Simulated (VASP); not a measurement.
# Li2Se (Fm-3m) in VASP: a series of runs, part 2 of 2

VASP 6.6.1. The steps go on from the part before.

## Step 3: G0W0 quasiparticle levels, r2SCAN

POSCAR

```
Li2Se
1.0
    0.0000000000      2.9935210614      2.9935210614
    2.9935210614      0.0000000000      2.9935210614
    2.9935210614      2.9935210614      0.0000000000
Se Li
1 2
Direct
    0.0000000000      0.0000000000      0.0000000000
    0.2500000000      0.2500000000      0.2500000000
    0.7500000000      0.7500000000      0.7500000000
```

INCAR.step1

```
SYSTEM = Li2Se
PREC     = Accurate       ! precision mode
ENCUT    = 500            ! plane-wave cutoff, eV
EDIFF    = 1E-8           ! SCF threshold, eV
ISMEAR   = 0              ! smearing method
SIGMA    = 0.01           ! smearing width, eV
LREAL    = .FALSE.        ! projectors in reciprocal space
LASPH    = .TRUE.         ! aspherical terms in the spheres
NELM     = 60             ! most SCF steps
ALGO     = Normal         ! electronic algorithm
LWAVE    = .TRUE.         ! write WAVECAR
LCHARG   = .FALSE.        ! write CHGCAR
METAGGA  = R2SCAN         ! meta-GGA
LMIXTAU  = .TRUE.
```

INCAR.step2

```
SYSTEM = Li2Se
PREC     = Accurate       ! precision mode
ENCUT    = 500            ! plane-wave cutoff, eV
EDIFF    = 1E-8           ! SCF threshold, eV
ISMEAR   = 0              ! smearing method
SIGMA    = 0.01           ! smearing width, eV
LREAL    = .FALSE.        ! projectors in reciprocal space
LASPH    = .TRUE.         ! aspherical terms in the spheres
NELM     = 1              ! most SCF steps
ALGO     = Exact          ! electronic algorithm
LWAVE    = .TRUE.         ! write WAVECAR
LCHARG   = .FALSE.        ! write CHGCAR
METAGGA  = R2SCAN         ! meta-GGA
LMIXTAU  = .TRUE.       
NBANDS   = 75             ! bands
LOPTICS  = .TRUE.         ! frequency-dependent dielectric function
ISTART   = 1
```

INCAR.step3

```
SYSTEM = Li2Se
PREC     = Accurate       ! precision mode
ENCUT    = 500            ! plane-wave cutoff, eV
EDIFF    = 1E-8           ! SCF threshold, eV
ISMEAR   = 0              ! smearing method
SIGMA    = 0.01           ! smearing width, eV
LREAL    = .FALSE.        ! projectors in reciprocal space
LASPH    = .TRUE.         ! aspherical terms in the spheres
ALGO     = EVGW0          ! electronic algorithm
LWAVE    = .FALSE.        ! write WAVECAR
LCHARG   = .FALSE.        ! write CHGCAR
METAGGA  = R2SCAN         ! meta-GGA
LMIXTAU  = .TRUE.       
NELMGW   = 1            
NBANDS   = 75             ! bands
ENCUTGW  = 150.0          ! cutoff of the response function
NOMEGA   = 96             ! frequency points
PRECFOCK = Fast         
ISTART   = 1            
NBANDSGW = 12           
OMEGAMAX = 30
```

KPOINTS

```
Automatic mesh
0
G
  4 4 4
  0 0 0
```

Potentials or basis: VASP PAW PBE potentials, release 64 (Se_GW, Li_GW).

Started as:

```
$ cat potpaw_PBE.64/Se_GW/POTCAR potpaw_PBE.64/Li_GW/POTCAR > POTCAR
$ cp INCAR.step1 INCAR
$ mpirun -np 1 vasp_std > vasp.out
$ cp INCAR.step2 INCAR
$ mpirun -np 1 vasp_std > vasp.out
$ cp INCAR.step3 INCAR
$ mpirun -np 1 vasp_std > vasp.out
```

OUTCAR:

```text
SYSTEM = Li2Se
   PREC = Accurate
   ENCUT = 500
   EDIFF = 1E-8
   ISMEAR = 0
   LREAL = .FALSE.
   LASPH = .TRUE.
   METAGGA = R2SCAN
   NELMGW = 1
   ENCUTGW = 150.0
   PRECFOCK = Fast
   ISTART = 1

 ion  position               nearest neighbor table
   1  0.000  0.000  0.000-   2 2.59   3 2.59   3 2.59   3 2.59   3 2.59   2 2.59   2 2.59   2 2.59

   2  0.250  0.250  0.250-   1 2.59   1 2.59   1 2.59   1 2.59   3 2.99   3 2.99   3 2.99   3 2.99
                             3 2.99   3 2.99
   3  0.750  0.750  0.750-   1 2.59   1 2.59   1 2.59   1 2.59   2 2.99   2 2.99   2 2.99   2 2.99
                             2 2.99   2 2.99

  LATTYP: Found a face centered cubic cell.
 ALAT       =     5.9870421228

  Lattice vectors:

 A1 = (   0.0000000000,   2.9935210614,   2.9935210614)
 A2 = (   2.9935210614,   0.0000000000,   2.9935210614)
 A3 = (   2.9935210614,   2.9935210614,   0.0000000000)

Analysis of symmetry for initial positions (statically):
=====================================================================
 Subroutine PRICEL returns:
 Original cell was already a primitive cell.

 Routine SETGRP: Setting up the symmetry group for a
 face centered cubic supercell.

 Subroutine GETGRP returns: Found 48 space group operations
 (whereof 48 operations were pure point group operations)
 out of a pool of 48 trial point group operations.

The static configuration has the point symmetry O_h .

Analysis of symmetry for dynamics (positions and initial velocities):
=====================================================================
 Subroutine PRICEL returns:
 Original cell was already a primitive cell.

 Routine SETGRP: Setting up the symmetry group for a
 face centered cubic supercell.

 Subroutine GETGRP returns: Found 48 space group operations
 (whereof 48 operations were pure point group operations)
 out of a pool of 48 trial point group operations.

The dynamic configuration has the point symmetry O_h .

 Subroutine INISYM returns: Found 48 space group operations
 (whereof 48 operations are pure point group operations),
 and found     1 'primitive' translations

----------------------------------------------------------------------------------------

                                     Primitive cell

  volume of cell :      53.6509

  direct lattice vectors                    reciprocal lattice vectors
     0.000000000  2.993521061  2.993521061    -0.167027387  0.167027387  0.167027387
     2.993521061  0.000000000  2.993521061     0.167027387 -0.167027387  0.167027387
     2.993521061  2.993521061  0.000000000     0.167027387  0.167027387 -0.167027387

  length of vectors
     4.233478084  4.233478084  4.233478084     0.289299920  0.289299920  0.289299920
[... 31 lines left out ...]
     0.000000000  0.000000000  0.000000000

 Subroutine IBZKPT returns following result:
 ===========================================

 Found      8 irreducible k-points:

 Following reciprocal coordinates:
            Coordinates               Weight
  0.000000  0.000000  0.000000      1.000000
  0.250000  0.000000  0.000000      8.000000
  0.500000  0.000000  0.000000      4.000000
  0.250000  0.250000  0.000000      6.000000
  0.500000  0.250000  0.000000     24.000000
 -0.250000  0.250000  0.000000     12.000000
  0.500000  0.500000  0.000000      3.000000
 -0.250000  0.500000  0.250000      6.000000
   k-points           NKPTS =      8   k-points in BZ     NKDIM =     64   number of bands    NBANDS=     75
   number of dos      NEDOS =    301   number of ions     NIONS =      3
   total plane-waves  NPLWV =  32768
   dimension x,y,z NGX =    32 NGY =   32 NGZ =   32
   dimension x,y,z NGXF=    64 NGYF=   64 NGZF=   64
   ions per type =               1   2
   NGX,Y,Z   is equivalent  to a cutoff of  12.57, 12.57, 12.57 a.u.
   NGXF,Y,Z  is equivalent  to a cutoff of  25.13, 25.13, 25.13 a.u.
 SYSTEM =  Li2Se
   PREC   = accura    normal or accurate (medium, high low for compatibility)
   ISTART =      1    job   : 0-new  1-cont  2-samecut
   ICHARG =      0    charge: 1-file 2-atom 10-const
   ISPIN  =      1    spin polarized calculation?
   LNONCOLLINEAR =      F non collinear calculations
   LSORBIT =      F    spin-orbit coupling
   LASPH  =      T    aspherical Exc in radial PAW
   ENCUT  =  500.0 eV  36.75 Ry    6.06 a.u.   7.72  7.72  7.72*2*pi/ulx,y,z
   NELM   =     60;   NELMIN=  2; NELMDL=  0     # of ELM steps
   EDIFF  = 0.1E-07   stopping-criterion for ELM
   LREAL  =      F    real-space projection
   EDIFFG = 0.1E-06   stopping-criterion for IOM
   NSW    =      0    number of steps for IOM
   IBRION =     -1    ionic relax: 0-MD 1-quasi-New 2-CG
   NFREE  =      0    steps in history (QN), initial steepest desc. (CG)
   ISIF   =      0    stress and relaxation
   ISYM   =      3    0-nonsym 1-usesym 2-fastsym
   POTIM  = 0.5000    time-step for ionic-motion
   TEBEG  =    0.0;   TEEND  =   0.0 temperature during run
   PSTRESS=    0.0 pullay stress
   NELECT =       8.0000    total number of electrons
   NUPDOWN=      -1.0000    fix difference up-down
   EMIN   =  10.00;   EMAX   =-10.00  energy-range for DOS
   EFERMI =   0.00;   METHOD = LEGACY
   ISMEAR =     0;   SIGMA  =   0.01  broadening in eV -4-tet -1-fermi 0-gaus
   EFERMI_NEDOS =   21; number of points for ismear=-14 and -15
   IALGO  =     38    algorithm
   IMIX   =      4    mixing-type and parameters
     AMIX     =   0.40;   BMIX     =  1.00
     AMIX_MAG =   1.60;   BMIX_MAG =  1.00
  volume/ion in A,a.u.               =      17.88       120.68
  Fermi-wavevector in a.u.,A,eV,Ry     =   0.868119  1.640507 10.253763  0.753630
  Thomas-Fermi vector in A             =   1.986751
   LORBIT       =      0    0 simple, 1 ext, 2 COOP (PROOUT), +10 PAW based schemes
   METAGGA = R2SCAN    functional components
   LHFCALC =     T    Hartree Fock is set to
   PRECFOCK=fast      Normal, Fast or Accurate (Low or Medium for compatibility)
   ENCUT4O =  -1.0   cutoff for four orbital integrals eV
   NKREDX  =     1    reduce k-point grid by
   NKREDY  =     1    reduce k-point grid by
   NKREDZ  =     1    reduce k-point grid by
   AEXX    =    1.0000 exact exchange contribution
   HFSCREEN=    0.0000 screening length (either q_TF or 0.3 A-1)
   HFSCREENC=   0.0000 screening length for correlation (either q_TF or 0.3 A-1)
   ENCUTFOCK=  -1.0 apply spherical cutoff to Coloumb kernel
   IVDW    =     0    specifies the selected vdW correction
   LEPSILON=     F    determine dielectric tensor
   LRPA    =     F    only Hartree local field effects (RPA)
   LRPAFORCE           =     F    calculate RPA forces
   ENCUTGW             = 150.0    cutoff for response function in eV
   ENCUTGWSOFT         = 120.0    soft cutoff for Coulomb kernel in GW response function in eV
   ENCUTLF             =  -1.0    cutoff for local field effects
   NELMGW              =     1    number of iterations in solving QP/BSE equation
   NELMHF              =     1    number of iterations in the inner HF iteration
   NKREDLFX            =     1    NKREDLFY  =   1   NKREDLFZ  =   1
 non-spin polarized calculation
 Gauss-broadening in eV      SIGMA  =   0.01
  energy-cutoff  :      500.00
  volume of cell :       53.65
 maximum number of plane-waves:      1380
 NGX is ok and might be reduce to    32
  NGX = 18; NGY = 18; NGZ = 18
   NGX = 15   NGY = 15   NGZ = 15
 maximum number of plane-waves:       229
 NGX is ok and might be reduce to    18

 QP shifts <psi_nk| G(iteration)W_0 |psi_nk>: iteration 1
 for sc-GW calculations column KS-energies equals QP-energies in previous step
 and V_xc(KS)=  KS-energies - (<T + V_ion + V_H > + <T+V_H+V_ion>^1  + <V_x>^1)

 k-point   1 :       0.0000    0.0000    0.0000
  band No.  KS-energies  QP-energies   sigma(KS)   V_xc(KS)     V^pw_x(r,r')   Z            occupation Imag(sigma)

      1     -12.7112     -13.0967     -13.6966     -13.1950     -19.7587       0.7685       2.0000       1.4721
      2      -0.8922      -1.6480     -13.1528     -12.1973     -14.7563       0.7910       2.0000       0.0645
      3      -0.8922      -1.6480     -13.1528     -12.1973     -14.7563       0.7910       2.0000       0.0645
      4      -0.8922      -1.6480     -13.1528     -12.1973     -14.7563       0.7910       2.0000       0.0645
      5       3.1849       3.5753      -6.7221      -7.2019      -3.5147       0.8137       0.0000      -0.0762
      6       5.4372       6.0116      -6.6232      -7.3321      -3.3100       0.8103       0.0000      -0.0811
      7       5.4372       6.0116      -6.6232      -7.3321      -3.3100       0.8103       0.0000      -0.0811
      8       5.4372       6.0116      -6.6232      -7.3321      -3.3100       0.8103       0.0000      -0.0811
      9      10.3328      10.9315      -7.4297      -8.1937      -3.5121       0.7836       0.0000      -0.1723
     10      10.3328      10.9315      -7.4297      -8.1937      -3.5121       0.7836       0.0000      -0.1723
     11      11.0239      11.0445      -5.7480      -5.7747      -1.2927       0.7715       0.0000      -0.2879
     12      11.0239      11.0445      -5.7480      -5.7747      -1.2927       0.7715       0.0000      -0.2879
[... 100 lines left out ...]
      1     -12.1824     -12.3348     -13.8467     -13.6415     -19.9111       0.7429       2.0000       1.3145
      2      -2.8191      -3.8091     -12.1048     -10.8180     -14.1267       0.7693       2.0000       0.0918
      3      -2.8191      -3.8091     -12.1048     -10.8180     -14.1267       0.7693       2.0000       0.0918
      4      -2.6413      -3.5815     -11.7768     -10.5644     -13.6412       0.7755       2.0000       0.0842
      5       4.7411       5.1643      -7.1474      -7.6732      -3.9743       0.8048       0.0000      -0.0838
      6       6.2955       6.7602      -6.4433      -7.0258      -2.7374       0.7978       0.0000      -0.1044
      7       7.9064       8.4457      -7.1764      -7.8595      -3.4628       0.7895       0.0000      -0.1125
      8       7.9064       8.4457      -7.1764      -7.8595      -3.4628       0.7895       0.0000      -0.1125
      9      11.2769      11.5578      -7.4524      -7.8275      -2.8498       0.7488       0.0000      -0.2998
     10      11.2769      11.5578      -7.4524      -7.8275      -2.8498       0.7488       0.0000      -0.2998
     11      12.0414      12.7345      -7.5035      -8.4010      -3.2443       0.7723       0.0000      -0.2281
     12      13.7132      14.3832      -7.7472      -8.5936      -3.2785       0.7917       0.0000      -0.4075
```

Run time: 1.7 min. Hardware: 1 thread of Intel Xeon 6975P-C (Granite Rapids), shared host; peak memory 0.54 GiB.

What came out:

```yaml
Quasiparticle_gap: 4.56 eV
Least_direct_quasiparticle_gap: 5.22 eV
Band_gap_of_the_starting_levels_on_the_mesh: 3.47 eV
Least_direct_gap_of_the_starting_levels_on_the_mesh: 4.08 eV
```

Caveat: the k points lie up to 0.45 Å⁻¹ apart; bands, screening cutoff and mesh are small and nothing is extrapolated, so the quasiparticle values aren't converged; the structure was generated, so it needn't be the stable form of Li2Se.
